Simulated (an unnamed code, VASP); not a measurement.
B4PIr2 in VASP and in the unnamed code

```
B P Ir
1.0
     3.86201    0.00000    0.00000
     0.00000    3.86201    0.00000
     0.00000    0.00000    5.69731
B P Ir
4 1 2
Direct
  0.00000 0.00000 0.86016
  0.00000 0.00000 0.13984
  0.50000 0.50000 0.50000
  0.50000 0.50000 0.00000
  0.00000 0.00000 0.50000
  0.00000 0.50000 0.72378
  0.50000 0.00000 0.27622
```

Alike in both runs: functional PBE; k mesh 10 × 10 × 8; occupations gaussian, width 0.1 eV; no spin polarisation.

The unnamed code relaxed the structure, and its values are those at the end. VASP's run is a single point on that final structure, the one shown.

```csv
,VASP,unnamed code
version,VASP 6.6.1,unnamed code
potentials or method,"VASP PAW PBE potentials, release 64 (B, P, Ir)","scalar-relativistic, plane waves, PAW"
plane-wave cutoff (eV),520,420
valence electrons in the cell,35,51
```

The unnamed code gave:

| Item | Value |
| --- | --- |
| gap on the k mesh at the Fermi level (eV) | none |
| pressure (GPa) | 0.0 |
| rms of the force components (eV/Å) | 0.002 |

Q: Estimate VASP's values.

A: gap on the k mesh at the Fermi level (eV): none; pressure (GPa): 0.5; rms of the force components (eV/Å): 0.018.

A gap of «none» marks a metal or a gap that the smearing closes. The functional is the same, so the differences come from potentials, cutoffs and numerics. VASP's potentials hold 35 valence electrons a cell and the unnamed code's 51, so a difference there can come from the potentials and not from the codes.

Neither program's run includes spin-orbit coupling.

Time and hardware:

- unnamed code: 88 s of wall time on 1 thread of an Intel Xeon Platinum 8581C (Emerald Rapids), started by `dft run input.yaml --threads 1 --pin off --max-ram 2560MiB --backend cpu --events-out ev --progress --plain --runs-dir out`.

Each time is that of a single run on a shared host, so it is rough. The unnamed code's time covers its whole relaxation, of 5 steps. The unnamed code was a development build.
